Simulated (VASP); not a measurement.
# TiO2 (P4_2/mnm) in VASP: further runs

The runs below take TiO2 through single point, with PBE+D3(BJ).

Everything below comes from runs of VASP 6.6.1. Logs are shortened: lines on timing, memory, paths and dates and some standing lists are left out, and cuts for length are marked.

## 1. The cell of the first run

The structure is tetragonal, space group P4_2/mnm (No. 136). Conventional cell: a = 4.608 Å, b = 4.608 Å, c = 2.954 Å, α = 90.00°, β = 90.00°, γ = 90.00°. Ti (site symmetry mmm) has 6 O at 1.95 to 1.98 Å within 2.6 Å. O (site symmetry m2m) has 3 Ti at 1.95 to 1.98 Å and 1 O at 2.55 Å within 2.6 Å.

## 2. Single point, PBE+D3(BJ)

INCAR

```
SYSTEM = TiO2
ALGO = Normal ; EDIFF = 1E-6
ENCUT = 600 ; GGA = PE
GGA_COMPAT = .FALSE. ; ISIF = 2
ISMEAR = 0 ; IVDW = 12
LASPH = .TRUE. ; LCHARG = .FALSE.
LREAL = .FALSE. ; LWAVE = .FALSE.
NBANDS = 33 ; NELM = 120
PREC = Accurate ; SIGMA = 0.02
```

KPOINTS

```
k-points
0
G
  6 6 10
  0 0 0
```

POSCAR

```
TiO2
1.0
    4.6083758794      0.0000000000      0.0000000000
    0.0000000000      4.6083758794      0.0000000000
    0.0000000000      0.0000000000      2.9541008738
Ti O
2 4
Direct
    0.0000000000      0.0000000000      0.0000000000
    0.5000000000      0.5000000000      0.5000000000
    0.3043699580      0.3043699580      0.0000000000
    0.6956300420      0.6956300420      0.0000000000
    0.1956300420      0.8043699580      0.5000000000
    0.8043699580      0.1956300420      0.5000000000
```

Potentials or basis: VASP PAW PBE potentials, release 64 (Ti_sv, O).

On the command line:

```sh
$ cat potpaw_PBE.64/Ti_sv/POTCAR potpaw_PBE.64/O/POTCAR > POTCAR
$ mpirun -np 1 vasp_std > vasp.out
```

OUTCAR:

```text
SYSTEM = TiO2
   EDIFF = 1E-6
   ENCUT = 600
   GGA = PE
   ISIF = 2
   ISMEAR = 0
   IVDW = 12
   LASPH = .TRUE.
   LREAL = .FALSE.
   NELM = 120
   PREC = Accurate
 IVDW          = 12

 ion  position               nearest neighbor table
   1  0.000  0.000  0.000-   5 1.95   6 1.95   5 1.95   6 1.95   3 1.98   4 1.98
   2  0.500  0.500  0.500-   3 1.95   4 1.95   3 1.95   4 1.95   5 1.98   6 1.98
   3  0.304  0.304  0.000-   2 1.95   2 1.95   1 1.98
   4  0.696  0.696  0.000-   2 1.95   2 1.95   1 1.98
   5  0.196  0.804  0.500-   1 1.95   1 1.95   2 1.98
   6  0.804  0.196  0.500-   1 1.95   1 1.95   2 1.98

  LATTYP: Found a simple tetragonal cell.
 ALAT       =     4.6083758794
 C/A-ratio  =     0.6410286294

  Lattice vectors:

 A1 = (   4.6083758794,   0.0000000000,   0.0000000000)
 A2 = (   0.0000000000,   4.6083758794,   0.0000000000)
 A3 = (   0.0000000000,   0.0000000000,   2.9541008738)

Analysis of symmetry for initial positions (statically):
=====================================================================
 Subroutine PRICEL returns:
 Original cell was already a primitive cell.

 Routine SETGRP: Setting up the symmetry group for a
 simple tetragonal supercell.

 Subroutine GETGRP returns: Found 16 space group operations
 (whereof  8 operations were pure point group operations)
 out of a pool of 16 trial point group operations.

The static configuration has the point symmetry D_2h.
 The point group associated with its full space group is D_4h.

Analysis of symmetry for dynamics (positions and initial velocities):
=====================================================================
 Subroutine PRICEL returns:
 Original cell was already a primitive cell.

 Routine SETGRP: Setting up the symmetry group for a
 simple tetragonal supercell.

 Subroutine GETGRP returns: Found 16 space group operations
 (whereof  8 operations were pure point group operations)
 out of a pool of 16 trial point group operations.

The dynamic configuration has the point symmetry D_2h.
 The point group associated with its full space group is D_4h.

 Subroutine INISYM returns: Found 16 space group operations
 (whereof  8 operations are pure point group operations),
 and found     1 'primitive' translations

----------------------------------------------------------------------------------------

                                     Primitive cell

  volume of cell :      62.7366

  direct lattice vectors                    reciprocal lattice vectors
     4.608375879  0.000000000  0.000000000     0.216996188  0.000000000  0.000000000
     0.000000000  4.608375879  0.000000000     0.000000000  0.216996188  0.000000000
     0.000000000  0.000000000  2.954100874     0.000000000  0.000000000  0.338512476

  length of vectors
     4.608375879  4.608375879  2.954100874     0.216996188  0.216996188  0.338512476

  position of ions in fractional coordinates (direct lattice)
     0.000000000  0.000000000  0.000000000
     0.500000000  0.500000000  0.500000000
     0.304369958  0.304369958  0.000000000
     0.695630042  0.695630042  0.000000000
     0.195630042  0.804369958  0.500000000
     0.804369958  0.195630042  0.500000000

  ion indices of the primitive-cell ions
   primitive index   ion index
                 1           1
                 2           2
                 3           3
                 4           4
                 5           5
                 6           6

----------------------------------------------------------------------------------------

 KPOINTS: k-points

Automatic generation of k-mesh.
 Grid dimensions read from file:
 generate k-points for:    6    6   10

 Generating k-lattice:

  Cartesian coordinates                     Fractional coordinates (reciprocal lattice)
     0.036166031  0.000000000  0.000000000     0.166666667  0.000000000  0.000000000
     0.000000000  0.036166031  0.000000000     0.000000000  0.166666667  0.000000000
     0.000000000  0.000000000  0.033851248     0.000000000  0.000000000  0.100000000

  Length of vectors
     0.036166031  0.036166031  0.033851248

  Shift w.r.t. Gamma in fractional coordinates (k-lattice)
     0.000000000  0.000000000  0.000000000

 Subroutine IBZKPT returns following result:
 ===========================================

 Found     60 irreducible k-points:

 Following reciprocal coordinates:
            Coordinates               Weight
  0.000000  0.000000  0.000000      1.000000
  0.166667  0.000000  0.000000      4.000000
  0.333333  0.000000  0.000000      4.000000
  0.500000  0.000000  0.000000      2.000000
  0.166667  0.166667  0.000000      4.000000
  0.333333  0.166667  0.000000      8.000000
[... 16 lines left out ...]
  0.333333  0.000000  0.200000      8.000000
  0.500000  0.000000  0.200000      4.000000
 [... further k-points ...]
   k-points           NKPTS =     60   k-points in BZ     NKDIM =     60   number of bands    NBANDS=     33
   number of dos      NEDOS =    301   number of ions     NIONS =      6
   total plane-waves  NPLWV =  38400
   dimension x,y,z NGX =    40 NGY =   40 NGZ =   24
   dimension x,y,z NGXF=    80 NGYF=   80 NGZF=   48
   ions per type =               2   4
   NGX,Y,Z   is equivalent  to a cutoff of  14.43, 14.43, 13.51 a.u.
   NGXF,Y,Z  is equivalent  to a cutoff of  28.86, 28.86, 27.01 a.u.
 SYSTEM =  TiO2
   PREC   = accura    normal or accurate (medium, high low for compatibility)
   ISTART =      0    job   : 0-new  1-cont  2-samecut
   ICHARG =      2    charge: 1-file 2-atom 10-const
   ISPIN  =      1    spin polarized calculation?
   LNONCOLLINEAR =      F non collinear calculations
   LSORBIT =      F    spin-orbit coupling
   LASPH  =      T    aspherical Exc in radial PAW
   ENCUT  =  600.0 eV  44.10 Ry    6.64 a.u.   9.20  9.20  5.90*2*pi/ulx,y,z
   NELM   =    120;   NELMIN=  2; NELMDL= -5     # of ELM steps
   EDIFF  = 0.1E-05   stopping-criterion for ELM
   LREAL  =      F    real-space projection
   EDIFFG = 0.1E-04   stopping-criterion for IOM
   NSW    =      0    number of steps for IOM
   IBRION =     -1    ionic relax: 0-MD 1-quasi-New 2-CG
   NFREE  =      0    steps in history (QN), initial steepest desc. (CG)
   ISIF   =      2    stress and relaxation
   ISYM   =      2    0-nonsym 1-usesym 2-fastsym
   POTIM  = 0.5000    time-step for ionic-motion
   TEBEG  =    0.0;   TEEND  =   0.0 temperature during run
   PSTRESS=    0.0 pullay stress
   NELECT =      48.0000    total number of electrons
   NUPDOWN=      -1.0000    fix difference up-down
   EMIN   =  10.00;   EMAX   =-10.00  energy-range for DOS
   EFERMI =   0.00;   METHOD = LEGACY
   ISMEAR =     0;   SIGMA  =   0.02  broadening in eV -4-tet -1-fermi 0-gaus
   EFERMI_NEDOS =   21; number of points for ismear=-14 and -15
   IALGO  =     38    algorithm
   IMIX   =      4    mixing-type and parameters
     AMIX     =   0.40;   BMIX     =  1.00
     AMIX_MAG =   1.60;   BMIX_MAG =  1.00
  volume/ion in A,a.u.               =      10.46        70.56
  Fermi-wavevector in a.u.,A,eV,Ry     =   1.497321  2.829526 30.503850  2.241970
  Thomas-Fermi vector in A             =   2.609224
   LORBIT       =      0    0 simple, 1 ext, 2 COOP (PROOUT), +10 PAW based schemes
   GGA     = PE    functional components
   LHFCALC =     F    Hartree Fock is set to
   AEXX    =    0.0000 exact exchange contribution
   IVDW    =    12    specifies the selected vdW correction
   LEPSILON=     F    determine dielectric tensor
   LRPA    =     F    only Hartree local field effects (RPA)
 non-spin polarized calculation
 Gauss-broadening in eV      SIGMA  =   0.02
  energy-cutoff  :      600.00
  volume of cell :       62.74
 maximum number of plane-waves:      2124
 NGX is ok and might be reduce to    40
   NGX = 19   NGY = 19   NGZ = 11

 number of electron      47.9999986 magnetization

 Free energy of the ion-electron system (eV)
  ---------------------------------------------------
  ext. energy  EPLUGINS =         0.00000000
  ---------------------------------------------------
  free energy    TOTEN  =       -53.66494110 eV

  energy without entropy =      -53.66494110  energy(sigma->0) =      -53.66494110

 E-fermi :   5.0382     XC(G=0): -11.3856

 val. band max:        4.7929937704   @ k =   0.0000   0.0000   0.0000
 cond. band min:       6.6362123698   @ k =   0.0000   0.0000   0.0000
 fundamental gap:      1.8432185994
 Fermi energy:         5.0381906706

 k-point     1 :       0.0000    0.0000    0.0000
  band No.  band energies     occupation
      1     -52.1388      2.00000
      2     -52.1222      2.00000
      3     -28.4420      2.00000
      4     -28.4420      2.00000
      5     -28.2806      2.00000
      6     -28.2806      2.00000
[... 25 lines left out ...]
     32      11.3509      0.00000
     33      11.3596      0.00000

 k-point     2 :       0.1667    0.0000    0.0000
  band No.  band energies     occupation
      1     -52.1377      2.00000
      2     -52.1233      2.00000
      3     -28.4334      2.00000
      4     -28.4326      2.00000
      5     -28.2910      2.00000
      6     -28.2902      2.00000
[... 25 lines left out ...]
     32      11.2587      0.00000
     33      11.2781      0.00000

 k-point     3 :       0.3333    0.0000    0.0000
  band No.  band energies     occupation
      1     -52.1346      2.00000
      2     -52.1263      2.00000
      3     -28.4105      2.00000
      4     -28.4084      2.00000
      5     -28.3172      2.00000
      6     -28.3151      2.00000
[... 25 lines left out ...]
     32      11.0742      0.00000
     33      11.1115      0.00000

 k-point     4 :       0.5000    0.0000    0.0000
  band No.  band energies     occupation
      1     -52.1305      2.00000
      2     -52.1305      2.00000
      3     -28.3904      2.00000
      4     -28.3904      2.00000
      5     -28.3362      2.00000
      6     -28.3362      2.00000
[... 673 lines left out ...]
     32      10.6586      0.00000
     33      10.8632      0.00000

 k-point    23 :       0.3333    0.0000    0.2000
  band No.  band energies     occupation
      1     -52.1199      2.00000
      2     -52.1131      2.00000
      3     -28.4100      2.00000
      4     -28.3898      2.00000
      5     -28.3694      2.00000
      6     -28.3549      2.00000
[... 25 lines left out ...]
     32      10.2672      0.00000
     33      10.8700      0.00000

 k-point    24 :       0.5000    0.0000    0.2000
  band No.  band energies     occupation
      1     -52.1165      2.00000
      2     -52.1165      2.00000
      3     -28.4017      2.00000
      4     -28.4017      2.00000
      5     -28.3509      2.00000
      6     -28.3509      2.00000
[... 25 lines left out ...]
     32      10.0784      0.00000
     33      11.2561      0.00000

 [... further k-points ...]

------------------------ aborting loop because EDIFF is reached ----------------------------------------

 Edisp (eV)   -1.48435

 E8    (eV) :    -0.5910

  FORCE on cell =-STRESS in cart. coord.  units (eV):
  Direction    XX          YY          ZZ          XY          YZ          ZX
  --------------------------------------------------------------------------------------
  -------------------------------------------------------------------------------------
  Total       0.10878     0.10878     0.23395     0.00000     0.00000     0.00000
  in kB       2.77809     2.77809     5.97460     0.00000     0.00000     0.00000
  external pressure =        3.84 kB  Pullay stress =        0.00 kB

 VOLUME and BASIS-vectors are now :
 -----------------------------------------------------------------------------
  energy-cutoff  :      600.00
  volume of cell :       62.74
      direct lattice vectors                 reciprocal lattice vectors
     4.608375879  0.000000000  0.000000000     0.216996188  0.000000000  0.000000000
     0.000000000  4.608375879  0.000000000     0.000000000  0.216996188  0.000000000
     0.000000000  0.000000000  2.954100874     0.000000000  0.000000000  0.338512476

 POSITION                                       TOTAL-FORCE (eV/Angst)
 -----------------------------------------------------------------------------------
      0.00000      0.00000      0.00000         0.000000      0.000000      0.000000
      2.30419      2.30419      1.47705         0.000000      0.000000      0.000000
      1.40265      1.40265      0.00000        -0.016627     -0.016627      0.000000
      3.20572      3.20572      0.00000         0.016627      0.016627     -0.000000
      0.90154      3.70684      1.47705         0.016627     -0.016627      0.000000
      3.70684      0.90154      1.47705        -0.016627      0.016627     -0.000000
 -----------------------------------------------------------------------------------
    total drift:                                0.000000     -0.000000     -0.000000

  FREE ENERGIE OF THE ION-ELECTRON SYSTEM (eV)
  ---------------------------------------------------
  free  energy   TOTEN  =       -55.1492885795 eV

  energy  without entropy=      -55.1492885795  energy(sigma->0) =      -55.14928858
```

It took 2.4 min on 1 thread of Intel Xeon 8481C, shared host; peak memory 0.27 GiB.

Results:

- Free energy: -55.1493 eV
- Pressure: 0.4 GPa
- Largest force: 0.024 eV/Å
- Band gap on the k mesh: 1.84 eV
- Dispersion energy per atom: -0.247 eV

Forces in eV/Å, atoms in the order of the input:
```
Ti   0.000  0.000  0.000
Ti   0.000  0.000  0.000
O   -0.017 -0.017  0.000
O    0.017  0.017  0.000
O    0.017 -0.017  0.000
O   -0.017  0.017  0.000
```

Stress tensor (GPa, compression positive):
```
0.28 0.00 0.00
0.00 0.28 0.00
0.00 0.00 0.60
```

(Continued in part 2 of 2.)
